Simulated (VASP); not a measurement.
Write the native input for VASP 6.6.1 that does the following.

| Quantity | Value |
| --- | --- |
| Task | single point |
| Functional | r2SCAN |
| Potentials or basis | VASP PAW PBE potentials, release 64 (Co, F, O) |
| Cutoff | 520 eV |
| k mesh | 7 × 7 × 7 |
| Occupations | fermi-dirac, width 0.1 eV |
| Spin | no spin polarisation |
| Dipole correction | no |
| Further INCAR settings | ALGO = Normal; EDIFF = 1e-07 |

The system is CoO3F.

```xyz
10
Lattice="4.5944 0.0000 0.0000 -2.2972 3.9789 0.0000 -2.2972 1.3263 5.0015" Properties=species:S:1:pos:R:3 pbc="T T T"
Co    0.0000    0.0000    0.0000
Co    0.0000    2.6526    2.5007
F    -2.2972    3.9789    3.7511
F     2.2972    1.3263    1.2504
O    -1.0273    3.9789    3.7511
O    -0.6349    1.0998    3.7511
O     1.6623    2.8791    3.7511
O     1.0273    1.3263    1.2504
O     0.6349    4.2054    1.2504
O    -1.6623    2.4261    1.2504
```

The input as run:

POSCAR

```
CoO3F
1.0
    4.5944164700      0.0000000000      0.0000000000
   -2.2972082300      3.9788831600      0.0000000000
   -2.2972082300      1.3262940500      5.0014912600
Co F O
2 2 6
Direct
    0.0000000000      0.0000000000      0.0000000000
    0.5000000000      0.5000000000      0.5000000000
    0.2500000000      0.7500000000      0.7500000000
    0.7500000000      0.2500000000      0.2500000000
    0.5264000000      0.7500000000      0.7500000000
    0.2500000000      0.0264000000      0.7500000000
    0.9736000000      0.4736000000      0.7500000000
    0.4736000000      0.2500000000      0.2500000000
    0.7500000000      0.9736000000      0.2500000000
    0.0264000000      0.5264000000      0.2500000000
```

INCAR.step1

```
SYSTEM = CoO3F
PREC = Accurate
ENCUT = 520
ISMEAR = -5
SIGMA = 0.1
LREAL = .False.
LASPH = .True.
NELM = 100
LMAXMIX = 4
GGA = PE
ALGO = Normal
EDIFF = 1E-4
LWAVE = .True.
LCHARG = .False.
```

INCAR.step2

```
SYSTEM = CoO3F
PREC = Accurate
ENCUT = 520
EDIFF = 1E-7
ISMEAR = -1
SIGMA = 0.1
LREAL = .False.
LASPH = .True.
NELM = 100
ALGO = Normal
ISIF = 2
LWAVE = .False.
LCHARG = .False.
LMAXMIX = 4
METAGGA = R2SCAN
LMIXTAU = .True.
LORBIT = 11
ISTART = 1
```

KPOINTS

```
regular mesh
0
Gamma
  7 7 7
  0 0 0
```

Potentials or basis: VASP PAW PBE potentials, release 64 (Co, F, O).

Run with:

```sh
$ cat potpaw_PBE.64/Co/POTCAR potpaw_PBE.64/F/POTCAR potpaw_PBE.64/O/POTCAR > POTCAR
$ cp INCAR.step1 INCAR
$ mpirun -np 1 vasp_std > vasp.out
$ cp INCAR.step2 INCAR
$ mpirun -np 1 vasp_std > vasp.out
```

Results of the run:

| Property | Result |
| --- | --- |
| Pressure | 67.2 GPa |
| Largest force | 18.330 eV/Å |
| Band gap on the k mesh | zero (bands 34 and 35 overlap by 0.35 eV) |
| Valence electrons inside the program's atomic spheres | Co 7.92; F 6.17; O 5.03 |

Caveat: the cell stands under pressure; the PAW data sets were made with another functional, which shifts forces and pressure a little; the run has no spin polarisation; semilocal functionals often make such compounds metallic where correlation or magnetic order opens a gap, which also shifts bond lengths.

Run time: 9.6 min on 1 thread of AMD EPYC 9R45 (Zen 5), on a shared host, peak memory 0.28 GiB.
